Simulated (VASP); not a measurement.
AlN:

```xyz
2
Lattice="0.0000 2.1840 2.1840 2.1840 0.0000 2.1840 2.1840 2.1840 0.0000" Properties=species:S:1:pos:R:3 pbc="T T T"
Al    0.0000    0.0000    0.0000
N     1.0920    1.0920    1.0920
```

```yaml
Program: VASP 6.6.1
Task: relaxation of cell and atoms
Functional: PBE
Potentials_or_basis: VASP PAW PBE potentials, release 64 (Al, N)
Cutoff: 600 eV
k_mesh: 10 × 10 × 10
Occupations: gaussian, width 0.02 eV
Spin: no spin polarisation
```

At the start: pressure 4.5 GPa; volume 10.42 Å³/atom.

Problem. Where does the relaxation end?

Solution. Over 3 steps the energy falls by 3.2 meV/atom and the volume is 10.65 Å³/atom (+2.2 %); space group F-43m (No. 216, to 0.1 Å) before and after.

The path:
```
step  energy change (eV)  largest force (eV/Å)  pressure (GPa)  volume (Å³)
   1              0.0000                0.0000            4.48        20.83
   2             -0.0014                0.0000           -3.67        21.72
   3             -0.0064                0.0000            0.00        21.30
```

Final structure:
```cif
data_structure
_symmetry_space_group_name_H-M 'P 1'
_symmetry_Int_Tables_number 1
_cell_length_a 3.1115
_cell_length_b 3.1115
_cell_length_c 3.1115
_cell_angle_alpha 60.000
_cell_angle_beta 60.000
_cell_angle_gamma 60.000
_cell_volume 21.30
loop_
_atom_site_label
_atom_site_type_symbol
_atom_site_fract_x
_atom_site_fract_y
_atom_site_fract_z
_atom_site_occupancy
Al1 Al 0.00000 0.00000 0.00000 1
N1 N 0.25000 0.25000 0.25000 1
```

Cost: the PBE cell relaxation behind this (2 atoms in its input) needed 28 s of wall time on one MPI rank of Intel Xeon 8481C. The command was `mpirun -np 1 vasp_std > vasp.out`. The host was shared, so the time is rough.
